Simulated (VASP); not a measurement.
# Sn2C (Cmcm) in VASP: single point with PBE

Aim: the single point of Sn2C with PBE.

Everything below comes from runs of VASP 6.6.1. Logs are shortened: lines on timing, memory, paths and dates and some standing lists are left out, and cuts for length are marked.

## Step 1: The cell of the first run

It takes space group Cmcm (No. 63, orthorhombic). Conventional cell: a = 10.382 Å, b = 5.088 Å, c = 4.855 Å, α = 90.00°, β = 90.00°, γ = 90.00°. Within 3.1 Å of Sn (site symmetry m) lie 3 C at 2.25 to 3.00 Å and 1 Sn at 3.07 Å. C (site symmetry m2m) has 6 Sn at 2.25 to 3.00 Å and 2 C at 2.55 Å within 3.1 Å.

The cell was generated, and may not be a known phase.

## Step 2: Single point, PBE

INCAR

```
SYSTEM = Sn2C
PREC     = Accurate       ! precision mode
ENCUT    = 600            ! plane-wave cutoff, eV
EDIFF    = 1E-6           ! SCF threshold, eV
ISMEAR   = 0              ! smearing method
SIGMA    = 0.2            ! smearing width, eV
LREAL    = .False.        ! projectors in reciprocal space
LASPH    = .True.         ! aspherical terms in the spheres
NELM     = 120            ! most SCF steps
ALGO     = Normal         ! electronic algorithm
ISIF     = 2              ! what is computed and relaxed
LWAVE    = .False.        ! write WAVECAR
LCHARG   = .False.        ! write CHGCAR
GGA      = PE             ! functional
NBANDS   = 41             ! bands
GGA_COMPAT= .False.
```

KPOINTS

```
Automatic mesh
0
Gamma
  3 3 3
  0 0 0
```

POSCAR

```
Sn2C
1.0
    5.1910638450     -2.5438266835      0.0000000000
    5.1910638450      2.5438266835      0.0000000000
    0.0000000000      0.0000000000      4.8546294032
Sn C
4 2
Direct
    0.1005400966      0.6041783187      0.7500000000
    0.3958216813      0.8994599034      0.7500000000
    0.6041783187      0.1005400966      0.2500000000
    0.8994599034      0.3958216813      0.2500000000
    0.9236634559      0.0763365441      0.7500000000
    0.0763365441      0.9236634559      0.2500000000
```

Potentials or basis: VASP PAW PBE potentials, release 64 (Sn_d, C).

Run with:

```sh
cat potpaw_PBE.64/Sn_d/POTCAR potpaw_PBE.64/C/POTCAR > POTCAR
mpirun -np 1 vasp_std > vasp.out
```

OUTCAR:

```text
SYSTEM = Sn2C
   PREC = Accurate
   ENCUT = 600
   EDIFF = 1E-6
   ISMEAR = 0
   LREAL = .False.
   LASPH = .True.
   NELM = 120
   ISIF = 2
   GGA = PE

 ion  position               nearest neighbor table
   1  0.101  0.604  0.750-   5 2.25   2 3.07   4 3.23   4 3.23   2 3.31   2 3.31   3 3.50   3 3.50
                             3 3.53   3 3.53
   2  0.396  0.899  0.750-   5 2.25   1 3.07   3 3.23   3 3.23   1 3.31   1 3.31   4 3.50   4 3.50
                             4 3.53   4 3.53
   3  0.604  0.101  0.250-   6 2.25   4 3.07   2 3.23   2 3.23   4 3.31   4 3.31   1 3.50   1 3.50
                             1 3.53   1 3.53
   4  0.899  0.396  0.250-   6 2.25   3 3.07   1 3.23   1 3.23   3 3.31   3 3.31   2 3.50   2 3.50
                             2 3.53   2 3.53
   5  0.924  0.076  0.750-   1 2.25   2 2.25
   6  0.076  0.924  0.250-   3 2.25   4 2.25

  LATTYP: Found a base centered orthorhombic cell.
 ALAT       =     5.0876533670
 B/A-ratio  =     2.0406515423
 C/A-ratio  =     0.9541981446

  Lattice vectors:

 A1 = (  -5.1910638450,  -2.5438266835,   0.0000000000)
 A2 = (   5.1910638450,  -2.5438266835,   0.0000000000)
 A3 = (   0.0000000000,   0.0000000000,   4.8546294032)

Analysis of symmetry for initial positions (statically):
=====================================================================
 Subroutine PRICEL returns:
 Original cell was already a primitive cell.

 Routine SETGRP: Setting up the symmetry group for a
 base centered orthorhombic supercell.

 Subroutine GETGRP returns: Found  8 space group operations
 (whereof  4 operations were pure point group operations)
 out of a pool of  8 trial point group operations.

The static configuration has the point symmetry C_2h.
 The point group associated with its full space group is D_2h.

Analysis of symmetry for dynamics (positions and initial velocities):
=====================================================================
 Subroutine PRICEL returns:
 Original cell was already a primitive cell.

 Routine SETGRP: Setting up the symmetry group for a
 base centered orthorhombic supercell.

 Subroutine GETGRP returns: Found  8 space group operations
 (whereof  4 operations were pure point group operations)
 out of a pool of  8 trial point group operations.

The dynamic configuration has the point symmetry C_2h.
 The point group associated with its full space group is D_2h.

 Subroutine INISYM returns: Found  8 space group operations
 (whereof  4 operations are pure point group operations),
 and found     1 'primitive' translations

----------------------------------------------------------------------------------------

                                     Primitive cell

  volume of cell :     128.2124

  direct lattice vectors                    reciprocal lattice vectors
     5.191063845 -2.543826683  0.000000000     0.096319370 -0.196554271  0.000000000
     5.191063845  2.543826683  0.000000000     0.096319370  0.196554271  0.000000000
     0.000000000  0.000000000  4.854629403     0.000000000  0.000000000  0.205988947

  length of vectors
     5.780847519  5.780847519  4.854629403     0.218885821  0.218885821  0.205988947

  position of ions in fractional coordinates (direct lattice)
     0.100540097  0.604178319  0.750000000
     0.395821681  0.899459903  0.750000000
     0.604178319  0.100540097  0.250000000
     0.899459903  0.395821681  0.250000000
     0.923663456  0.076336544  0.750000000
     0.076336544  0.923663456  0.250000000

  ion indices of the primitive-cell ions
   primitive index   ion index
                 1           1
                 2           2
                 3           3
                 4           4
                 5           5
                 6           6

----------------------------------------------------------------------------------------

 KPOINTS: Automatic mesh

Automatic generation of k-mesh.
 Grid dimensions read from file:
 generate k-points for:    3    3    3

 Generating k-lattice:

  Cartesian coordinates                     Fractional coordinates (reciprocal lattice)
     0.032106457 -0.065518090  0.000000000     0.333333333 -0.000000000  0.000000000
     0.032106457  0.065518090  0.000000000    -0.000000000  0.333333333  0.000000000
     0.000000000  0.000000000  0.068662982     0.000000000  0.000000000  0.333333333

  Length of vectors
     0.072961940  0.072961940  0.068662982

  Shift w.r.t. Gamma in fractional coordinates (k-lattice)
     0.000000000  0.000000000  0.000000000

 Subroutine IBZKPT returns following result:
 ===========================================

 Found      8 irreducible k-points:

 Following reciprocal coordinates:
            Coordinates               Weight
  0.000000  0.000000  0.000000      1.000000
  0.333333  0.000000  0.000000      4.000000
  0.333333  0.333333  0.000000      2.000000
 -0.333333  0.333333  0.000000      2.000000
  0.000000  0.000000  0.333333      2.000000
  0.333333  0.000000  0.333333      8.000000
  0.333333  0.333333  0.333333      4.000000
 -0.333333  0.333333  0.333333      4.000000
   k-points           NKPTS =      8   k-points in BZ     NKDIM =      8   number of bands    NBANDS=     41
   number of dos      NEDOS =    301   number of ions     NIONS =      6
   total plane-waves  NPLWV =  92160
   dimension x,y,z NGX =    48 NGY =   48 NGZ =   40
   dimension x,y,z NGXF=    96 NGYF=   96 NGZF=   80
   ions per type =               4   2
   NGX,Y,Z   is equivalent  to a cutoff of  13.80, 13.80, 13.70 a.u.
   NGXF,Y,Z  is equivalent  to a cutoff of  27.61, 27.61, 27.40 a.u.
 SYSTEM =  Sn2C
   PREC   = accura    normal or accurate (medium, high low for compatibility)
   ISTART =      0    job   : 0-new  1-cont  2-samecut
   ICHARG =      2    charge: 1-file 2-atom 10-const
   ISPIN  =      1    spin polarized calculation?
   LNONCOLLINEAR =      F non collinear calculations
   LSORBIT =      F    spin-orbit coupling
   LASPH  =      T    aspherical Exc in radial PAW
   ENCUT  =  600.0 eV  44.10 Ry    6.64 a.u.  11.55 11.55  9.70*2*pi/ulx,y,z
   NELM   =    120;   NELMIN=  2; NELMDL= -5     # of ELM steps
   EDIFF  = 0.1E-05   stopping-criterion for ELM
   LREAL  =      F    real-space projection
   EDIFFG = 0.1E-04   stopping-criterion for IOM
   NSW    =      0    number of steps for IOM
   IBRION =     -1    ionic relax: 0-MD 1-quasi-New 2-CG
   NFREE  =      0    steps in history (QN), initial steepest desc. (CG)
   ISIF   =      2    stress and relaxation
   ISYM   =      2    0-nonsym 1-usesym 2-fastsym
   POTIM  = 0.5000    time-step for ionic-motion
   TEBEG  =    0.0;   TEEND  =   0.0 temperature during run
   PSTRESS=    0.0 pullay stress
   NELECT =      64.0000    total number of electrons
   NUPDOWN=      -1.0000    fix difference up-down
   EMIN   =  10.00;   EMAX   =-10.00  energy-range for DOS
   EFERMI =   0.00;   METHOD = LEGACY
   ISMEAR =     0;   SIGMA  =   0.20  broadening in eV -4-tet -1-fermi 0-gaus
   EFERMI_NEDOS =   21; number of points for ismear=-14 and -15
   IALGO  =     38    algorithm
   IMIX   =      4    mixing-type and parameters
     AMIX     =   0.40;   BMIX     =  1.00
     AMIX_MAG =   1.60;   BMIX_MAG =  1.00
  volume/ion in A,a.u.               =      21.37       144.20
  Fermi-wavevector in a.u.,A,eV,Ry     =   1.298648  2.454089 22.946049  1.686487
  Thomas-Fermi vector in A             =   2.429963
   LORBIT       =      0    0 simple, 1 ext, 2 COOP (PROOUT), +10 PAW based schemes
   GGA     = PE    functional components
   LHFCALC =     F    Hartree Fock is set to
   AEXX    =    0.0000 exact exchange contribution
   IVDW    =     0    specifies the selected vdW correction
   LEPSILON=     F    determine dielectric tensor
   LRPA    =     F    only Hartree local field effects (RPA)
 non-spin polarized calculation
 Gauss-broadening in eV      SIGMA  =   0.20
  energy-cutoff  :      600.00
  volume of cell :      128.21
 maximum number of plane-waves:      4291
 NGX is ok and might be reduce to    48

 number of electron      63.9999994 magnetization

 Free energy of the ion-electron system (eV)
  ---------------------------------------------------
  ext. energy  EPLUGINS =         0.00000000
  ---------------------------------------------------
  free energy    TOTEN  =       -25.59635113 eV

  energy without entropy =      -25.53656878  energy(sigma->0) =      -25.56645995

 E-fermi :   7.4490     XC(G=0): -10.3712

 val. band max:        7.3624262673   @ k =  -0.3333   0.3333   0.0000
 cond. band min:       7.4550982053   @ k =   0.3333   0.3333   0.3333
 fundamental gap:      0.0926719381
 Fermi energy:         7.4489578222

 k-point     1 :       0.0000    0.0000    0.0000
  band No.  band energies     occupation
      1     -14.3791      2.00000
      2     -14.3535      2.00000
      3     -14.3329      2.00000
      4     -14.2961      2.00000
      5     -14.2933      2.00000
      6     -14.2752      2.00000
[... 33 lines left out ...]
     40      12.7876      0.00000
     41      12.8166      0.00000

 k-point     2 :       0.3333    0.0000    0.0000
  band No.  band energies     occupation
      1     -14.3554      2.00000
      2     -14.3410      2.00000
      3     -14.3239      2.00000
      4     -14.3118      2.00000
      5     -14.2959      2.00000
      6     -14.2861      2.00000
[... 33 lines left out ...]
     40      12.2360      0.00000
     41      13.1754      0.00000

 k-point     3 :       0.3333    0.3333    0.0000
  band No.  band energies     occupation
      1     -14.3705      2.00000
      2     -14.3513      2.00000
      3     -14.3360      2.00000
      4     -14.3348      2.00000
      5     -14.3180      2.00000
      6     -14.3102      2.00000
[... 33 lines left out ...]
     40      11.7379      0.00000
     41      12.6144      0.00000

 k-point     4 :      -0.3333    0.3333    0.0000
  band No.  band energies     occupation
      1     -14.3653      2.00000
      2     -14.3382      2.00000
      3     -14.3351      2.00000
      4     -14.3169      2.00000
      5     -14.3038      2.00000
      6     -14.2910      2.00000
[... 33 lines left out ...]
     40      11.7341      0.00000
     41      12.4764      0.00000

 k-point     5 :       0.0000    0.0000    0.3333
  band No.  band energies     occupation
      1     -14.3591      2.00000
      2     -14.3205      2.00000
      3     -14.3109      2.00000
      4     -14.3090      2.00000
      5     -14.2943      2.00000
      6     -14.2696      2.00000
[... 33 lines left out ...]
     40      12.0165      0.00000
     41      13.5570      0.00000

 k-point     6 :       0.3333    0.0000    0.3333
  band No.  band energies     occupation
      1     -14.3461      2.00000
      2     -14.3281      2.00000
      3     -14.3223      2.00000
      4     -14.3099      2.00000
      5     -14.2941      2.00000
      6     -14.2858      2.00000
[... 33 lines left out ...]
     40      11.7110      0.00000
     41      12.7733      0.00000

 k-point     7 :       0.3333    0.3333    0.3333
  band No.  band energies     occupation
      1     -14.3524      2.00000
      2     -14.3345      2.00000
      3     -14.3278      2.00000
      4     -14.3252      2.00000
      5     -14.2972      2.00000
      6     -14.2941      2.00000
[... 33 lines left out ...]
     40      11.5948      0.00000
     41      12.1914      0.00000

 k-point     8 :      -0.3333    0.3333    0.3333
  band No.  band energies     occupation
      1     -14.3558      2.00000
      2     -14.3316      2.00000
      3     -14.3254      2.00000
      4     -14.3152      2.00000
      5     -14.3069      2.00000
      6     -14.2862      2.00000
[... 33 lines left out ...]
     40      12.3349      0.00000
     41      13.0464      0.00000

------------------------ aborting loop because EDIFF is reached ----------------------------------------

  FORCE on cell =-STRESS in cart. coord.  units (eV):
  Direction    XX          YY          ZZ          XY          YZ          ZX
  --------------------------------------------------------------------------------------
  -------------------------------------------------------------------------------------
  Total       -0.1693485     -0.3324737     -0.1356184      0.0000000     -0.0000000      0.0000000
  in kB       -2.1162250     -4.1546837     -1.6947248      0.0000000     -0.0000000      0.0000000
  external PRESSURE =      -2.6552112 kB  Pullay stress =       0.0000000 kB

 VOLUME and BASIS-vectors are now :
 -----------------------------------------------------------------------------
  energy-cutoff  :      600.00
  volume of cell :      128.21
      direct lattice vectors                 reciprocal lattice vectors
     5.191063845 -2.543826683  0.000000000     0.096319370 -0.196554271  0.000000000
     5.191063845  2.543826683  0.000000000     0.096319370  0.196554271  0.000000000
     0.000000000  0.000000000  4.854629403     0.000000000  0.000000000  0.205988947

 POSITION                                       TOTAL-FORCE (eV/Angst)
 -----------------------------------------------------------------------------------
      3.65824      1.28117      3.64097        -0.039655      0.016886      0.000000
      6.72389      1.28117      3.64097         0.039655      0.016886      0.000000
      3.65824     -1.28117      1.21366        -0.039655     -0.016886      0.000000
      6.72389     -1.28117      1.21366         0.039655     -0.016886      0.000000
      5.19106     -2.15545      3.64097         0.000000     -0.012955      0.000000
      5.19106      2.15545      1.21366         0.000000      0.012955     -0.000000
 -----------------------------------------------------------------------------------
    total drift:                                0.000000     -0.000000      0.000000

  FREE ENERGIE OF THE ION-ELECTRON SYSTEM (eV)
  ---------------------------------------------------
  free  energy   TOTEN  =       -25.5963511298 eV

  energy  without entropy=      -25.5365687796  energy(sigma->0) =      -25.56645995
```

Run time: 86 s. Hardware: 1 thread of Intel Xeon 8481C, shared host; peak memory 0.3 GiB.

What came out:

```yaml
Free_energy: -25.5964 eV
Pressure: -0.3 GPa
Largest_force: 0.043 eV/Å
Band_gap_on_the_k_mesh: zero (bands 32 and 33 overlap by 0.75 eV)
```

Forces in eV/Å, atoms in the order of the input:
```
Sn  -0.040  0.017  0.000
Sn   0.040  0.017  0.000
Sn  -0.040 -0.017  0.000
Sn   0.040 -0.017  0.000
C    0.000 -0.013  0.000
C    0.000  0.013  0.000
```

Stress tensor (GPa, compression positive):
```
-0.21  0.00  0.00
 0.00 -0.42  0.00
 0.00  0.00 -0.17
```

Caveat: the k points lie up to 0.46 Å⁻¹ apart, too coarse for converged energies and pressures of a metal; semilocal functionals underestimate gaps, and a narrow one can read as zero; spin-orbit coupling is left out, which moves the levels of the heavy elements.

The gap in the log of VASP goes by the Fermi energy; the results here count the filled bands.